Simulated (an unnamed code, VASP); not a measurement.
# One calculation of C, two programs

```
C
1.0
     4.73848   -1.90442    0.00000
     4.73848    1.90442    0.00000
    -2.05490    0.00000    5.91166
C
12
Direct
  0.97818 0.30116 0.69518
  0.94318 0.30565 0.18726
  0.69884 0.02182 0.30482
  0.69435 0.05682 0.81274
  0.28650 0.24460 0.26029
  0.39255 0.04377 0.73195
  0.70024 0.29976 0.50000
  0.67860 0.32140 0.00000
  0.68903 0.30666 0.73538
  0.69334 0.31097 0.26462
  0.95623 0.60745 0.26805
  0.75540 0.71350 0.73971
```

Change from the starting cell: the structure that the rattled cell fell into.

Alike in both runs: task single point; functional PBE; k mesh 6 × 6 × 4; occupations gaussian, width 0.1 eV; no spin polarisation.

```csv
,VASP,unnamed code
version,VASP 6.6.1,unnamed code
potentials or method,"VASP PAW PBE potentials, release 64 (C_h)","scalar-relativistic, plane waves, PAW"
plane-wave cutoff (eV),1300,420
valence electrons in the cell,48,48
```

The unnamed code gave:

| Item | Value |
| --- | --- |
| gap on the k mesh at the Fermi level (eV) | 0.73 |
| least direct gap on the mesh (eV) | 1.92 |
| pressure (GPa) | -0.1 |
| traceless stress, the component that is largest in VASP (GPa) | 0.17 |
| rms of the force components (eV/Å) | 0.046 |

Question: Estimate VASP's values.

Answer: gap on the k mesh at the Fermi level (eV): 0.73; least direct gap on the mesh (eV): 1.92; pressure (GPa): -0.3; traceless stress, the component that is largest in VASP (GPa): 0.15; rms of the force components (eV/Å): 0.045.

Atom by atom the forces differ by 0.006 eV/Å (rms over components). The functional is the same, so the differences come from potentials, cutoffs and numerics.

Time and hardware:

|  | VASP | unnamed code |
| --- | --- | --- |
| wall time | not given | 14 s |
| run on | 1 core | 1 thread |
| processor | Intel Xeon 6975P-C (Granite Rapids) | Arm Neoverse V2 |
| launch command | `mpirun -np 1 vasp_std > vasp.out` | `dft run input.yaml --threads 1 --pin off --max-ram 2560MiB --backend cpu --events-out ev --progress --plain --runs-dir out` |

Each run was timed once on a host shared with other jobs, which can slow it. A time includes anything else that the run computed. The unnamed code was a development build. These times show the scale of the cost.
